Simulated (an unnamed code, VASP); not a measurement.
## Two plane-wave programs on Na

```xyz
2
Lattice="3.6244 0.0000 0.0000 -1.8122 3.1388 0.0000 0.0000 0.0000 5.8715" Properties=species:S:1:pos:R:3 pbc="T T T"
Na    0.0000    2.0925    1.4679
Na    1.8122    1.0463    4.4036
```

Alike in both runs: functional LDA; k mesh 12 × 12 × 7; occupations fermi-dirac, width 0.05 eV; no spin polarisation.

The unnamed code relaxed the structure, and its values are those at the end. VASP's run is a single point on that final structure, the one shown.

```csv
,VASP,unnamed code
version,VASP 6.6.1,unnamed code
potentials or method,"VASP PAW LDA potentials, release 64 (Na_pv)","PAW with the unnamed code's default frozen-core files, scalar-relativistic"
plane-wave cutoff (eV),520,420
valence electrons in the cell,14,18
```

```tsv
	VASP	unnamed code	unnamed code less VASP
pressure (GPa)	0.0	0.0	-0.02
```

LDA's correlation is that of Perdew and Zunger in VASP and of Perdew and Wang (1992) in the unnamed code. VASP's potentials hold 14 valence electrons a cell and the unnamed code's 18, so a difference there can come from the potentials and not from the codes.

Time and hardware:

|  | unnamed code | VASP |
| --- | --- | --- |
| wall time | 4.8 s | not given |
| run on | 1 thread | 1 core |
| processor | Arm Neoverse V2 | Intel Xeon 6975P-C (Granite Rapids) |
| launch command | `dft run input.yaml --threads 1 --pin off --max-ram 2048MiB --backend cpu --events-out ev --progress --plain --runs-dir out` | `mpirun -np 1 vasp_std > vasp.out` |

Each run was timed once on a host shared with other jobs, which can slow it. The unnamed code's time covers its whole relaxation, of 2 steps. The unnamed code was a development build.
